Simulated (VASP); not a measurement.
# CsBr (Pm-3m) in VASP: single point with PBE

Aim: the single point of CsBr with PBE.

Everything below comes from runs of VASP 6.6.1. Logs are shortened: lines on timing, memory, paths and dates and some standing lists are left out, and cuts for length are marked.

## (1) The cell of the first run

Symmetry: Pm-3m, No. 221, cubic system. Conventional cell: a = 4.420 Å, b = 4.420 Å, c = 4.420 Å, α = 90.00°, β = 90.00°, γ = 90.00°. Within 5.0 Å of Cs (site symmetry m-3m) lie 8 Br at 3.83 Å and 6 Cs at 4.42 Å. Within 5.0 Å of Br (site symmetry m-3m) lie 8 Cs at 3.83 Å and 6 Br at 4.42 Å.

## (2) Single point, PBE (Cl replaced by Br, lengths x 1.031, strained)

INCAR reads:

```
SYSTEM = CsBr
PREC     = Accurate       ! precision mode
ENCUT    = 500            ! plane-wave cutoff, eV
EDIFF    = 1E-6           ! SCF threshold, eV
ISMEAR   = 0              ! smearing method
SIGMA    = 0.1            ! smearing width, eV
LREAL    = .False.        ! projectors in reciprocal space
LASPH    = .True.         ! aspherical terms in the spheres
NELM     = 120            ! most SCF steps
ALGO     = Normal         ! electronic algorithm
ISIF     = 2              ! what is computed and relaxed
LWAVE    = .False.        ! write WAVECAR
LCHARG   = .True.         ! write CHGCAR
GGA      = PE             ! functional
LELF     = .True.         ! ELF
LVHAR    = .True.       
NBANDS   = 15             ! bands
GGA_COMPAT= .False.
```

KPOINTS reads:

```
regular mesh
0
Gamma
  4 4 4
  0 0 0
```

POSCAR reads:

```
CsBr
1.0
    4.4200619117      0.0000000000      0.0000000000
    0.0000000000      4.4200619117      0.0000000000
    0.0000000000      0.0000000000      4.4200619117
Cs Br
1 1
Direct
    0.0000000000      0.0000000000      0.0000000000
    0.5000000000      0.5000000000      0.5000000000
```

Potentials or basis: VASP PAW PBE potentials, release 64 (Cs_sv, Br).

The run is started by

```bash
cat potpaw_PBE.64/Cs_sv/POTCAR potpaw_PBE.64/Br/POTCAR > POTCAR
mpirun -np 1 vasp_std > vasp.out
```

OUTCAR:

```text
SYSTEM = CsBr
   PREC = Accurate
   ENCUT = 500
   EDIFF = 1E-6
   ISMEAR = 0
   LREAL = .False.
   LASPH = .True.
   NELM = 120
   ISIF = 2
   GGA = PE

 ion  position               nearest neighbor table
   1  0.000  0.000  0.000-
   2  0.500  0.500  0.500-

  LATTYP: Found a simple cubic cell.
 ALAT       =     4.4200619117

  Lattice vectors:

 A1 = (   4.4200619117,   0.0000000000,   0.0000000000)
 A2 = (   0.0000000000,   4.4200619117,   0.0000000000)
 A3 = (   0.0000000000,   0.0000000000,   4.4200619117)

Analysis of symmetry for initial positions (statically):
=====================================================================
 Subroutine PRICEL returns:
 Original cell was already a primitive cell.

 Routine SETGRP: Setting up the symmetry group for a
 simple cubic supercell.

 Subroutine GETGRP returns: Found 48 space group operations
[... 9 lines left out ...]

 Routine SETGRP: Setting up the symmetry group for a
 simple cubic supercell.

 Subroutine GETGRP returns: Found 48 space group operations
[... 11 lines left out ...]
                                     Primitive cell

  volume of cell :      86.3545

  direct lattice vectors                    reciprocal lattice vectors
     4.420061912  0.000000000  0.000000000     0.226241175  0.000000000  0.000000000
     0.000000000  4.420061912  0.000000000     0.000000000  0.226241175  0.000000000
     0.000000000  0.000000000  4.420061912     0.000000000  0.000000000  0.226241175

  length of vectors
     4.420061912  4.420061912  4.420061912     0.226241175  0.226241175  0.226241175

  position of ions in fractional coordinates (direct lattice)
     0.000000000  0.000000000  0.000000000
     0.500000000  0.500000000  0.500000000

  ion indices of the primitive-cell ions
   primitive index   ion index
                 1           1
                 2           2

----------------------------------------------------------------------------------------

 KPOINTS: regular mesh

Automatic generation of k-mesh.
 Grid dimensions read from file:
 generate k-points for:    4    4    4

 Generating k-lattice:

  Cartesian coordinates                     Fractional coordinates (reciprocal lattice)
     0.056560294  0.000000000  0.000000000     0.250000000  0.000000000  0.000000000
     0.000000000  0.056560294  0.000000000     0.000000000  0.250000000  0.000000000
     0.000000000  0.000000000  0.056560294     0.000000000  0.000000000  0.250000000

  Length of vectors
     0.056560294  0.056560294  0.056560294

  Shift w.r.t. Gamma in fractional coordinates (k-lattice)
     0.000000000  0.000000000  0.000000000

 Subroutine IBZKPT returns following result:
 ===========================================

 Found     10 irreducible k-points:

 Following reciprocal coordinates:
            Coordinates               Weight
  0.000000  0.000000  0.000000      1.000000
  0.250000  0.000000  0.000000      6.000000
  0.500000  0.000000  0.000000      3.000000
  0.250000  0.250000  0.000000     12.000000
  0.500000  0.250000  0.000000     12.000000
  0.500000  0.500000  0.000000      3.000000
  0.250000  0.250000  0.250000      8.000000
  0.500000  0.250000  0.250000     12.000000
  0.500000  0.500000  0.250000      6.000000
  0.500000  0.500000  0.500000      1.000000
   k-points           NKPTS =     10   k-points in BZ     NKDIM =     10   number of bands    NBANDS=     15
   number of dos      NEDOS =    301   number of ions     NIONS =      2
   total plane-waves  NPLWV =  32768
   dimension x,y,z NGX =    32 NGY =   32 NGZ =   32
   dimension x,y,z NGXF=    64 NGYF=   64 NGZF=   64
   ions per type =               1   1
   NGX,Y,Z   is equivalent  to a cutoff of  12.04, 12.04, 12.04 a.u.
   NGXF,Y,Z  is equivalent  to a cutoff of  24.07, 24.07, 24.07 a.u.
 SYSTEM =  CsBr
   PREC   = accura    normal or accurate (medium, high low for compatibility)
   ISTART =      0    job   : 0-new  1-cont  2-samecut
   ICHARG =      2    charge: 1-file 2-atom 10-const
   ISPIN  =      1    spin polarized calculation?
   LNONCOLLINEAR =      F non collinear calculations
   LSORBIT =      F    spin-orbit coupling
   LASPH  =      T    aspherical Exc in radial PAW
   ENCUT  =  500.0 eV  36.75 Ry    6.06 a.u.   8.06  8.06  8.06*2*pi/ulx,y,z
   NELM   =    120;   NELMIN=  2; NELMDL= -5     # of ELM steps
   EDIFF  = 0.1E-05   stopping-criterion for ELM
   LREAL  =      F    real-space projection
   EDIFFG = 0.1E-04   stopping-criterion for IOM
   NSW    =      0    number of steps for IOM
   IBRION =     -1    ionic relax: 0-MD 1-quasi-New 2-CG
   NFREE  =      0    steps in history (QN), initial steepest desc. (CG)
   ISIF   =      2    stress and relaxation
   ISYM   =      2    0-nonsym 1-usesym 2-fastsym
   POTIM  = 0.5000    time-step for ionic-motion
   TEBEG  =    0.0;   TEEND  =   0.0 temperature during run
   PSTRESS=    0.0 pullay stress
   NELECT =      16.0000    total number of electrons
   NUPDOWN=      -1.0000    fix difference up-down
   EMIN   =  10.00;   EMAX   =-10.00  energy-range for DOS
   EFERMI =   0.00;   METHOD = LEGACY
   ISMEAR =     0;   SIGMA  =   0.10  broadening in eV -4-tet -1-fermi 0-gaus
   EFERMI_NEDOS =   21; number of points for ismear=-14 and -15
   IALGO  =     38    algorithm
   IMIX   =      4    mixing-type and parameters
     AMIX     =   0.40;   BMIX     =  1.00
     AMIX_MAG =   1.60;   BMIX_MAG =  1.00
  volume/ion in A,a.u.               =      43.18       291.37
  Fermi-wavevector in a.u.,A,eV,Ry     =   0.933297  1.763675 11.851260  0.871043
  Thomas-Fermi vector in A             =   2.059984
   LORBIT       =      0    0 simple, 1 ext, 2 COOP (PROOUT), +10 PAW based schemes
   GGA     = PE    functional components
   LHFCALC =     F    Hartree Fock is set to
   AEXX    =    0.0000 exact exchange contribution
   IVDW    =     0    specifies the selected vdW correction
   LEPSILON=     F    determine dielectric tensor
   LRPA    =     F    only Hartree local field effects (RPA)
 non-spin polarized calculation
 Gauss-broadening in eV      SIGMA  =   0.10
  energy-cutoff  :      500.00
  volume of cell :       86.35
 maximum number of plane-waves:      2272
   NGX = 17   NGY = 17   NGZ = 17

 number of electron      16.0000002 magnetization

 Free energy of the ion-electron system (eV)
  ---------------------------------------------------
  ext. energy  EPLUGINS =         0.00000000
  ---------------------------------------------------
  free energy    TOTEN  =        -6.02258851 eV

  energy without entropy =       -6.02258851  energy(sigma->0) =       -6.02258851

 E-fermi :  -0.2201     XC(G=0):  -7.6702

 val. band max:       -0.7155190516   @ k =   0.5000   0.5000   0.0000
 cond. band min:       3.4529133905   @ k =   0.0000   0.0000   0.0000
 fundamental gap:      4.1684324421
 Fermi energy:        -0.2200818740

 k-point     1 :       0.0000    0.0000    0.0000
  band No.  band energies     occupation
      1     -20.6535      2.00000
      2     -12.9881      2.00000
      3      -7.2815      2.00000
      4      -7.2815      2.00000
      5      -7.2815      2.00000
      6      -0.7446      2.00000
      7      -0.7446      2.00000
      8      -0.7446      2.00000
      9       3.4529      0.00000
     10       4.2598      0.00000
     11       4.2598      0.00000
     12       8.0934      0.00000
     13       8.0934      0.00000
     14       8.0934      0.00000
     15      11.0095      0.00000

 k-point     2 :       0.2500    0.0000    0.0000
  band No.  band energies     occupation
      1     -20.6359      2.00000
      2     -12.9879      2.00000
      3      -7.4497      2.00000
      4      -7.2449      2.00000
      5      -7.2449      2.00000
      6      -1.3844      2.00000
      7      -0.8151      2.00000
      8      -0.8151      2.00000
      9       4.6111      0.00000
     10       4.6373      0.00000
     11       5.3432      0.00000
     12       7.8543      0.00000
     13       7.8543      0.00000
     14       8.3557      0.00000
     15       8.9688      0.00000

 k-point     3 :       0.5000    0.0000    0.0000
  band No.  band energies     occupation
      1     -20.6180      2.00000
      2     -12.9890      2.00000
      3      -7.6021      2.00000
      4      -7.2074      2.00000
      5      -7.2074      2.00000
      6      -1.8733      2.00000
      7      -0.8887      2.00000
      8      -0.8887      2.00000
      9       5.1580      0.00000
     10       6.1337      0.00000
     11       6.5336      0.00000
     12       7.5908      0.00000
     13       7.7929      0.00000
     14       7.7929      0.00000
     15       8.7039      0.00000

 k-point     4 :       0.2500    0.2500    0.0000
  band No.  band energies     occupation
      1     -20.6192      2.00000
      2     -12.9673      2.00000
      3      -7.5125      2.00000
      4      -7.4150      2.00000
      5      -7.2143      2.00000
      6      -1.3986      2.00000
      7      -1.0553      2.00000
      8      -0.8085      2.00000
      9       4.8603      0.00000
     10       5.2004      0.00000
     11       6.0720      0.00000
     12       7.0772      0.00000
     13       7.4819      0.00000
     14       8.0547      0.00000
     15       9.3168      0.00000

 k-point     5 :       0.5000    0.2500    0.0000
  band No.  band energies     occupation
      1     -20.6023      2.00000
      2     -12.9470      2.00000
      3      -7.6634      2.00000
      4      -7.4814      2.00000
      5      -7.1833      2.00000
      6      -1.5688      2.00000
      7      -1.1017      2.00000
      8      -0.8047      2.00000
      9       5.0020      0.00000
     10       5.3926      0.00000
     11       6.8329      0.00000
     12       6.9961      0.00000
     13       7.1299      0.00000
     14       8.3961      0.00000
     15       9.6254      0.00000

 k-point     6 :       0.5000    0.5000    0.0000
  band No.  band energies     occupation
      1     -20.5865      2.00000
      2     -12.9039      2.00000
      3      -7.7282      2.00000
      4      -7.7282      2.00000
      5      -7.1589      2.00000
      6      -1.2751      2.00000
      7      -1.2751      2.00000
      8      -0.7155      2.00000
      9       4.4676      0.00000
     10       4.6987      0.00000
     11       6.3981      0.00000
     12       6.3981      0.00000
     13       9.6786      0.00000
     14       9.6786      0.00000
     15       9.8523      0.00000

 k-point     7 :       0.2500    0.2500    0.2500
  band No.  band energies     occupation
      1     -20.6032      2.00000
      2     -12.9396      2.00000
      3      -7.4627      2.00000
      4      -7.4627      2.00000
      5      -7.4225      2.00000
      6      -1.2134      2.00000
      7      -1.1910      2.00000
      8      -1.1910      2.00000
      9       5.7970      0.00000
     10       6.1273      0.00000
     11       6.1273      0.00000
     12       6.5683      0.00000
     13       6.9758      0.00000
     14       6.9758      0.00000
     15      11.1191      0.00000

 k-point     8 :       0.5000    0.2500    0.2500
  band No.  band energies     occupation
      1     -20.5870      2.00000
      2     -12.9116      2.00000
      3      -7.6635      2.00000
      4      -7.4596      2.00000
      5      -7.4112      2.00000
      6      -1.5148      2.00000
      7      -1.3292      2.00000
      8      -1.0274      2.00000
      9       5.6664      0.00000
     10       5.8902      0.00000
     11       6.1900      0.00000
     12       7.0108      0.00000
     13       7.4801      0.00000
     14       8.3466      0.00000
     15      10.1734      0.00000

 k-point     9 :       0.5000    0.5000    0.2500
  band No.  band energies     occupation
      1     -20.5716      2.00000
      2     -12.8754      2.00000
      3      -7.6663      2.00000
      4      -7.6663      2.00000
      5      -7.3884      2.00000
      6      -1.4927      2.00000
      7      -1.4927      2.00000
      8      -1.2677      2.00000
      9       5.7582      0.00000
     10       5.8908      0.00000
     11       6.6256      0.00000
     12       6.6256      0.00000
     13       8.9711      0.00000
     14       8.9711      0.00000
     15       9.9343      0.00000

 k-point    10 :       0.5000    0.5000    0.5000
  band No.  band energies     occupation
      1     -20.5567      2.00000
      2     -12.8464      2.00000
      3      -7.6016      2.00000
      4      -7.6016      2.00000
      5      -7.6016      2.00000
      6      -1.7066      2.00000
      7      -1.7066      2.00000
      8      -1.7066      2.00000
      9       7.1737      0.00000
     10       7.1737      0.00000
     11       7.1737      0.00000
     12       8.0042      0.00000
     13       8.0042      0.00000
     14       8.0042      0.00000
     15      10.0208      0.00000

------------------------ aborting loop because EDIFF is reached ----------------------------------------

  FORCE on cell =-STRESS in cart. coord.  units (eV):
  Direction    XX          YY          ZZ          XY          YZ          ZX
  --------------------------------------------------------------------------------------
  -------------------------------------------------------------------------------------
  Total       -0.1093543     -0.1093543     -0.1093543      0.0000000      0.0000000     -0.0000000
  in kB       -2.0289032     -2.0289032     -2.0289032      0.0000000      0.0000000     -0.0000000
  external PRESSURE =      -2.0289032 kB  Pullay stress =       0.0000000 kB

 VOLUME and BASIS-vectors are now :
 -----------------------------------------------------------------------------
  energy-cutoff  :      500.00
  volume of cell :       86.35
      direct lattice vectors                 reciprocal lattice vectors
     4.420061912  0.000000000  0.000000000     0.226241175  0.000000000  0.000000000
     0.000000000  4.420061912  0.000000000     0.000000000  0.226241175  0.000000000
     0.000000000  0.000000000  4.420061912     0.000000000  0.000000000  0.226241175

 POSITION                                       TOTAL-FORCE (eV/Angst)
 -----------------------------------------------------------------------------------
      0.00000      0.00000      0.00000         0.000000      0.000000      0.000000
      2.21003      2.21003      2.21003         0.000000      0.000000      0.000000
 -----------------------------------------------------------------------------------
    total drift:                                0.000000      0.000000     -0.000000

  FREE ENERGIE OF THE ION-ELECTRON SYSTEM (eV)
  ---------------------------------------------------
  free  energy   TOTEN  =        -6.0225885108 eV

  energy  without entropy=       -6.0225885108  energy(sigma->0) =       -6.02258851
```

It took 5.9 s on 1 thread of Intel Xeon Platinum 8488C (Sapphire Rapids), shared host; peak memory 0.17 GiB.

Results:

```
Free energy            : -6.0226 eV
Pressure               : -0.2 GPa
Band gap on the k mesh : 4.17 eV, indirect (least direct gap 4.20 eV)
```

Levels at points of the mesh, in eV from the valence-band top:
| k point | band 4 | band 5 | band 6 | band 7 | band 8 | band 9 | band 10 | band 11 | band 12 | band 13 |
| --- | --- | --- | --- | --- | --- | --- | --- | --- | --- | --- |
| (0.00, 0.00, 0.00) | -6.57 | -6.57 | -0.03 | -0.03 | -0.03 | 4.17 | 4.98 | 4.98 | 8.81 | 8.81 |
| (0.50, 0.00, 0.00) | -6.49 | -6.49 | -1.16 | -0.17 | -0.17 | 5.87 | 6.85 | 7.25 | 8.31 | 8.51 |
| (0.50, 0.50, 0.00) | -7.01 | -6.44 | -0.56 | -0.56 | 0.00 | 5.18 | 5.41 | 7.11 | 7.11 | 10.39 |
| (0.50, 0.50, 0.50) | -6.89 | -6.89 | -0.99 | -0.99 | -0.99 | 7.89 | 7.89 | 7.89 | 8.72 | 8.72 |

Caveat: the cell differs from its parent crystal (Cl replaced by Br, lengths x 1.031, strained); spin-orbit coupling is left out, which moves the levels of the heavy elements.
